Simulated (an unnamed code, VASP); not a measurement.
# PbS: VASP beside the unnamed code

```xyz
2
Lattice="3.6351 0.0000 0.0000 0.0000 3.6351 0.0000 0.0000 0.0000 3.6351" Properties=species:S:1:pos:R:3 pbc="T T T"
Pb    0.0000    0.0000    0.0000
S     1.8176    1.8176    1.8176
```

Alike in both runs: task single point; functional HSE06; k mesh 4 × 4 × 4; occupations fermi-dirac, width 0.02 eV; no spin polarisation.

|  | VASP | unnamed code |
| --- | --- | --- |
| version | VASP 6.6.1 | unnamed code |
| potentials or method | VASP PAW PBE potentials, release 64 (Pb_d, S) | plane waves, PAW |
| plane-wave cutoff (eV) | 520 | 420 |
| valence electrons in the cell | 20 | 20 |

The unnamed code gave:

- pressure (GPa): -1.6

Task: Estimate VASP's values.

Result: Pressure (GPa): -1.7.

The unnamed code's warnings: filled band counts differ across k points, stress exchange threshold loose, stress scf threshold loose.

The k mesh is coarse, so the values compare programs but aren't converged. Spin-orbit coupling is off throughout.

Run times:

|  | VASP | unnamed code |
| --- | --- | --- |
| wall time | not given | 9.6 s |
| run on | 1 core | 4 threads |
| processor | Intel Xeon Platinum 8488C (Sapphire Rapids) | Arm Neoverse N1 |
| launch command | `mpirun -np 1 vasp_std > vasp.out` | `dft run input.yaml --threads 4 --pin off --max-ram 3686MiB --backend cpu --events-out ev --progress --plain --runs-dir out` |

Each run was timed once on a host shared with other jobs, which can slow it. A time includes anything else that the run computed. The unnamed code was a development build.
